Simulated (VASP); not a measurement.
# TaS2 (n.a) in VASP: single point with PBEsol

Aim: the single point of TaS2 (n.a) with PBEsol.

All numbers are computed with VASP 6.6.1; they aren't measurements. Logs are shortened: lines on timing, memory, paths and dates and some standing lists are left out, and cuts for length are marked.

### Step 1. The cell of the first run

The cell holds a slab with vacuum, 3 atoms: a = 3.252 Å, b = 3.252 Å, c = 24.920 Å, α = 90.00°, β = 90.00°, γ = 120.00°.

### Step 2. Single point, PBEsol

Input file INCAR:

```
SYSTEM = TaS2
ALGO = Normal
DIPOL = 0.5 0.5 0.373
EDIFF = 1E-6
ENCUT = 400
GGA = PS
GGA_COMPAT = .False.
IDIPOL = 3
ISIF = 2
ISMEAR = 0
LASPH = .True.
LCHARG = .True.
LDIPOL = .True.
LELF = .True.
LREAL = .False.
LVACPOTAV = .True.
LVHAR = .True.
LWAVE = .False.
NBANDS = 18
NELM = 120
NELMDL = -8
PREC = Accurate
SIGMA = 0.04
```

Input file KPOINTS:

```
k-points
0
Gamma
  12 12 1
  0 0 0
```

Input file POSCAR:

```
TaS2
1.0
    3.2521115399      0.0000000000      0.0000000000
   -1.6260557699      2.8164112095      0.0000000000
    0.0000000000      0.0000000000     24.9200000000
S Ta
2 1
Direct
    0.6666666667      0.3333333333      0.3100898596
    0.6666666667      0.3333333333      0.4363524172
    0.3333333333      0.6666666667      0.3732924887
```

Potentials or basis: VASP PAW PBE potentials, release 64 (S, Ta_pv).

On the command line:

```bash
$ cat potpaw_PBE.64/S/POTCAR potpaw_PBE.64/Ta_pv/POTCAR > POTCAR
$ mpirun -np 1 vasp_std > vasp.out
```

OUTCAR:

```text
SYSTEM = TaS2
   EDIFF = 1E-6
   ENCUT = 400
   GGA = PS
   ISIF = 2
   ISMEAR = 0
   LASPH = .True.
   LREAL = .False.
   NELM = 120
   NELMDL = -8
   PREC = Accurate

 ion  position               nearest neighbor table
   1  0.667  0.333  0.310-   3 2.45   3 2.45   3 2.45
   2  0.667  0.333  0.436-   3 2.45   3 2.45   3 2.45
   3  0.333  0.667  0.373-   2 2.45   2 2.45   2 2.45   1 2.45   1 2.45   1 2.45

  LATTYP: Found a hexagonal cell.
 ALAT       =     3.2521115399
 C/A-ratio  =     7.6627138074

  Lattice vectors:

 A1 = (   3.2521115399,   0.0000000000,   0.0000000000)
 A2 = (  -1.6260557699,   2.8164112095,   0.0000000000)
 A3 = (   0.0000000000,   0.0000000000,  24.9200000000)

Analysis of symmetry for initial positions (statically):
=====================================================================
 Subroutine PRICEL returns:
 Original cell was already a primitive cell.

 Routine SETGRP: Setting up the symmetry group for a
 hexagonal supercell.

 Subroutine GETGRP returns: Found  6 space group operations
 (whereof  6 operations were pure point group operations)
 out of a pool of 24 trial point group operations.

The static configuration has the point symmetry C_3v.

Analysis of symmetry for dynamics (positions and initial velocities):
=====================================================================
 Subroutine PRICEL returns:
 Original cell was already a primitive cell.

 Routine SETGRP: Setting up the symmetry group for a
 hexagonal supercell.

 Subroutine GETGRP returns: Found  6 space group operations
 (whereof  6 operations were pure point group operations)
 out of a pool of 24 trial point group operations.

The dynamic configuration has the point symmetry C_3v.

 Subroutine INISYM returns: Found  6 space group operations
 (whereof  6 operations are pure point group operations),
 and found     1 'primitive' translations

----------------------------------------------------------------------------------------

                                     Primitive cell

  volume of cell :     228.2493

  direct lattice vectors                    reciprocal lattice vectors
     3.252111540  0.000000000  0.000000000     0.307492528  0.177530894  0.000000000
    -1.626055770  2.816411210  0.000000000     0.000000000  0.355061788  0.000000000
     0.000000000  0.000000000 24.920000000     0.000000000  0.000000000  0.040128411

  length of vectors
     3.252111540  3.252111540 24.920000000     0.355061788  0.355061788  0.040128411

  position of ions in fractional coordinates (direct lattice)
     0.666666667  0.333333333  0.310089860
     0.666666667  0.333333333  0.436352417
     0.333333333  0.666666667  0.373292489

  ion indices of the primitive-cell ions
   primitive index   ion index
                 1           1
                 2           2
                 3           3

----------------------------------------------------------------------------------------

 KPOINTS: k-points

Automatic generation of k-mesh.
 Grid dimensions read from file:
 generate k-points for:   12   12    1

 Generating k-lattice:

  Cartesian coordinates                     Fractional coordinates (reciprocal lattice)
     0.025624377  0.014794241  0.000000000     0.083333333  0.000000000  0.000000000
     0.000000000  0.029588482  0.000000000     0.000000000  0.083333333  0.000000000
     0.000000000  0.000000000  0.040128411     0.000000000  0.000000000  1.000000000

  Length of vectors
     0.029588482  0.029588482  0.040128411

  Shift w.r.t. Gamma in fractional coordinates (k-lattice)
     0.000000000  0.000000000  0.000000000

 Subroutine IBZKPT returns following result:
 ===========================================

 Found     19 irreducible k-points:

 Following reciprocal coordinates:
            Coordinates               Weight
  0.000000  0.000000  0.000000      1.000000
  0.083333  0.000000  0.000000      6.000000
  0.166667  0.000000  0.000000      6.000000
  0.250000  0.000000  0.000000      6.000000
  0.333333  0.000000  0.000000      6.000000
  0.416667  0.000000  0.000000      6.000000
[... 11 lines left out ...]
  0.333333  0.250000  0.000000     12.000000
  0.333333  0.333333  0.000000      2.000000
   k-points           NKPTS =     19   k-points in BZ     NKDIM =     19   number of bands    NBANDS=     18
   number of dos      NEDOS =    301   number of ions     NIONS =      3
   total plane-waves  NPLWV =  96768
   dimension x,y,z NGX =    24 NGY =   24 NGZ =  168
   dimension x,y,z NGXF=    48 NGYF=   48 NGZF=  336
   ions per type =               2   1
   NGX,Y,Z   is equivalent  to a cutoff of  12.27, 12.27, 11.21 a.u.
   NGXF,Y,Z  is equivalent  to a cutoff of  24.54, 24.54, 22.42 a.u.
 SYSTEM =  TaS2
   PREC   = accura    normal or accurate (medium, high low for compatibility)
   ISTART =      0    job   : 0-new  1-cont  2-samecut
   ICHARG =      2    charge: 1-file 2-atom 10-const
   ISPIN  =      1    spin polarized calculation?
   LNONCOLLINEAR =      F non collinear calculations
   LSORBIT =      F    spin-orbit coupling
   LASPH  =      T    aspherical Exc in radial PAW
   ENCUT  =  400.0 eV  29.40 Ry    5.42 a.u.   5.30  5.30 40.64*2*pi/ulx,y,z
   NELM   =    120;   NELMIN=  2; NELMDL= -8     # of ELM steps
   EDIFF  = 0.1E-05   stopping-criterion for ELM
   LREAL  =      F    real-space projection
   EDIFFG = 0.1E-04   stopping-criterion for IOM
   NSW    =      0    number of steps for IOM
   IBRION =     -1    ionic relax: 0-MD 1-quasi-New 2-CG
   NFREE  =      0    steps in history (QN), initial steepest desc. (CG)
   ISIF   =      2    stress and relaxation
   ISYM   =      2    0-nonsym 1-usesym 2-fastsym
   POTIM  = 0.5000    time-step for ionic-motion
   TEBEG  =    0.0;   TEEND  =   0.0 temperature during run
   PSTRESS=    0.0 pullay stress
   NELECT =      23.0000    total number of electrons
   NUPDOWN=      -1.0000    fix difference up-down
   EMIN   =  10.00;   EMAX   =-10.00  energy-range for DOS
   EFERMI =   0.00;   METHOD = LEGACY
   ISMEAR =     0;   SIGMA  =   0.04  broadening in eV -4-tet -1-fermi 0-gaus
   EFERMI_NEDOS =   21; number of points for ismear=-14 and -15
   IALGO  =     38    algorithm
   IMIX   =      4    mixing-type and parameters
     AMIX     =   0.40;   BMIX     =  1.00
     AMIX_MAG =   1.60;   BMIX_MAG =  1.00
  volume/ion in A,a.u.               =      76.08       513.43
  Fermi-wavevector in a.u.,A,eV,Ry     =   0.761812  1.439615  7.896236  0.580357
  Thomas-Fermi vector in A             =   1.861134
   LORBIT       =      0    0 simple, 1 ext, 2 COOP (PROOUT), +10 PAW based schemes
   GGA     = PS    functional components
   LHFCALC =     F    Hartree Fock is set to
   AEXX    =    0.0000 exact exchange contribution
   IVDW    =     0    specifies the selected vdW correction
   LEPSILON=     F    determine dielectric tensor
   LRPA    =     F    only Hartree local field effects (RPA)
 non-spin polarized calculation
 Gauss-broadening in eV      SIGMA  =   0.04
  energy-cutoff  :      400.00
  volume of cell :      228.25
 maximum number of plane-waves:      4181
 NGX is ok and might be reduce to    24
   NGX = 11   NGY = 11   NGZ = 81

 dipolmoment           0.000000      0.000000      0.000048 electrons x Angstroem

 number of electron      23.0000004 magnetization

 dipolmoment           0.000000      0.000000     -0.000430 electrons x Angstroem

 Free energy of the ion-electron system (eV)
  ---------------------------------------------------
  ext. energy  EPLUGINS =         0.00000000
  ---------------------------------------------------
  free energy    TOTEN  =       -24.57654246 eV

  energy without entropy =      -24.57486203  energy(sigma->0) =      -24.57570224

 E-fermi :  -3.2931     XC(G=0):  -3.0304

 val. band max:       -3.3071084825   @ k =   0.2500   0.0000   0.0000
 cond. band min:      -3.1726202207   @ k =   0.3333   0.1667   0.0000
 fundamental gap:      0.1344882618
 Fermi energy:        -3.2931022071

 k-point     1 :       0.0000    0.0000    0.0000
  band No.  band energies     occupation
      1     -37.5639      2.00000
      2     -37.3899      2.00000
      3     -37.3899      2.00000
      4     -17.4384      2.00000
      5     -15.8188      2.00000
      6      -9.0559      2.00000
[... 10 lines left out ...]
     17       1.7506      0.00000
     18       2.4181      0.00000

 k-point     2 :       0.0833    0.0000    0.0000
  band No.  band energies     occupation
      1     -37.5588      2.00000
      2     -37.4169      2.00000
      3     -37.3960      2.00000
      4     -17.3287      2.00000
      5     -15.7845      2.00000
      6      -8.9237      2.00000
[... 10 lines left out ...]
     17       2.1852      0.00000
     18       2.5529      0.00000

 k-point     3 :       0.1667    0.0000    0.0000
  band No.  band energies     occupation
      1     -37.5447      2.00000
      2     -37.4902      2.00000
      3     -37.4127      2.00000
      4     -17.0180      2.00000
      5     -15.6874      2.00000
      6      -8.5655      2.00000
[... 10 lines left out ...]
     17       2.8078      0.00000
     18       2.9386      0.00000

 k-point     4 :       0.2500    0.0000    0.0000
  band No.  band energies     occupation
      1     -37.5886      2.00000
      2     -37.5254      2.00000
      3     -37.4354      2.00000
      4     -16.5613      2.00000
      5     -15.5456      2.00000
      6      -8.1917      2.00000
[... 10 lines left out ...]
     17       3.3673      0.00000
     18       3.5331      0.00000

 k-point     5 :       0.3333    0.0000    0.0000
  band No.  band energies     occupation
      1     -37.6851      2.00000
      2     -37.5061      2.00000
      3     -37.4580      2.00000
      4     -16.0529      2.00000
      5     -15.3911      2.00000
      6      -8.4859      2.00000
[... 10 lines left out ...]
     17       3.6497      0.00000
     18       4.2028      0.00000

 k-point     6 :       0.4167    0.0000    0.0000
  band No.  band energies     occupation
      1     -37.7547      2.00000
      2     -37.4918      2.00000
      3     -37.4745      2.00000
      4     -15.6324      2.00000
      5     -15.2680      2.00000
      6      -8.9784      2.00000
[... 10 lines left out ...]
     17       2.9281      0.00000
     18       4.6204      0.00000

 k-point     7 :       0.5000    0.0000    0.0000
  band No.  band energies     occupation
      1     -37.7799      2.00000
      2     -37.4866      2.00000
      3     -37.4805      2.00000
      4     -15.4642      2.00000
      5     -15.2205      2.00000
      6      -9.1760      2.00000
[... 10 lines left out ...]
     17       2.3217      0.00000
     18       4.7371      0.00000

 k-point     8 :       0.0833    0.0833    0.0000
  band No.  band energies     occupation
      1     -37.5492      2.00000
      2     -37.4657      2.00000
      3     -37.4088      2.00000
      4     -17.1184      2.00000
      5     -15.7187      2.00000
      6      -8.6753      2.00000
[... 10 lines left out ...]
     17       2.6694      0.00000
     18       2.8138      0.00000
[... 124 lines left out ...]
     17       4.2814      0.00000
     18       4.6491      0.00000

 k-point    15 :       0.3333    0.1667    0.0000
  band No.  band energies     occupation
      1     -37.7315      2.00000
      2     -37.5313      2.00000
      3     -37.4867      2.00000
      4     -15.4811      2.00000
      5     -15.2030      2.00000
      6      -8.6513      2.00000
[... 10 lines left out ...]
     17       3.4753      0.00000
     18       5.1518      0.00000

 k-point    16 :       0.4167    0.1667    0.0000
  band No.  band energies     occupation
      1     -37.7482      2.00000
      2     -37.5419      2.00000
      3     -37.4822      2.00000
      4     -15.3335      2.00000
      5     -15.1570      2.00000
      6      -8.7760      2.00000
[... 10 lines left out ...]
     17       2.9242      0.00000
     18       5.6240      0.00000

 k-point    17 :       0.2500    0.2500    0.0000
  band No.  band energies     occupation
      1     -37.7085      2.00000
      2     -37.5550      2.00000
      3     -37.4867      2.00000
      4     -15.4866      2.00000
      5     -15.1972      2.00000
      6      -8.4017      2.00000
[... 10 lines left out ...]
     17       4.0501      0.00000
     18       5.0188      0.00000

 k-point    18 :       0.3333    0.2500    0.0000
  band No.  band energies     occupation
      1     -37.7132      2.00000
      2     -37.5940      2.00000
      3     -37.4796      2.00000
      4     -15.2578      2.00000
      5     -15.1182      2.00000
      6      -8.3656      2.00000
[... 10 lines left out ...]
     17       3.5943      0.00000
     18       4.8702      0.00000

 k-point    19 :       0.3333    0.3333    0.0000
  band No.  band energies     occupation
      1     -37.6838      2.00000
      2     -37.6398      2.00000
      3     -37.4770      2.00000
      4     -15.1746      2.00000
      5     -15.0844      2.00000
      6      -8.4070      2.00000
[... 10 lines left out ...]
     17       3.8789      0.00000
     18       4.2713      0.00000

------------------------ aborting loop because EDIFF is reached ----------------------------------------

  FORCE on cell =-STRESS in cart. coord.  units (eV):
  Direction    XX          YY          ZZ          XY          YZ          ZX
  --------------------------------------------------------------------------------------
  -------------------------------------------------------------------------------------
  Total        1.3717413      1.3717413     -0.0281871      0.0000000      0.0000000      0.0000000
  in kB        9.6288246      9.6288246     -0.1978569      0.0000000      0.0000000      0.0000000
  external PRESSURE =       6.3532641 kB  Pullay stress =       0.0000000 kB

 VOLUME and BASIS-vectors are now :
 -----------------------------------------------------------------------------
  energy-cutoff  :      400.00
  volume of cell :      228.25
      direct lattice vectors                 reciprocal lattice vectors
     3.252111540  0.000000000  0.000000000     0.307492528  0.177530894  0.000000000
    -1.626055770  2.816411210  0.000000000     0.000000000  0.355061788  0.000000000
     0.000000000  0.000000000 24.920000000     0.000000000  0.000000000  0.040128411

 POSITION                                       TOTAL-FORCE (eV/Angst)
 -----------------------------------------------------------------------------------
      1.62606      0.93880      7.72744        -0.000000      0.000000      0.023463
      1.62606      0.93880     10.87390        -0.000000     -0.000000      0.020926
     -0.00000      1.87761      9.30245         0.000000     -0.000000     -0.044389
 -----------------------------------------------------------------------------------
    total drift:                               -0.000000      0.000000      0.000238

  FREE ENERGIE OF THE ION-ELECTRON SYSTEM (eV)
  ---------------------------------------------------
  free  energy   TOTEN  =       -24.5765424611 eV

  energy  without entropy=      -24.5748620263  energy(sigma->0) =      -24.57570224

 vacuum level on the upper side and lower side of the slab         2.644         2.653
```

Run time: 58 s. Hardware: 1 thread of AMD EPYC 9R45 (Zen 5), shared host; peak memory 0.28 GiB.

Results:

```yaml
Free_energy: -24.5765 eV
Largest_force: 0.044 eV/Å
```

Forces on the atoms (eV/Å):
```
S    0.000  0.000  0.023
S    0.000  0.000  0.021
Ta   0.000  0.000 -0.044
```

Caveat: the PAW data sets were made with another functional, which shifts forces and pressure a little; spin-orbit coupling is left out, which moves the levels of the heavy elements.
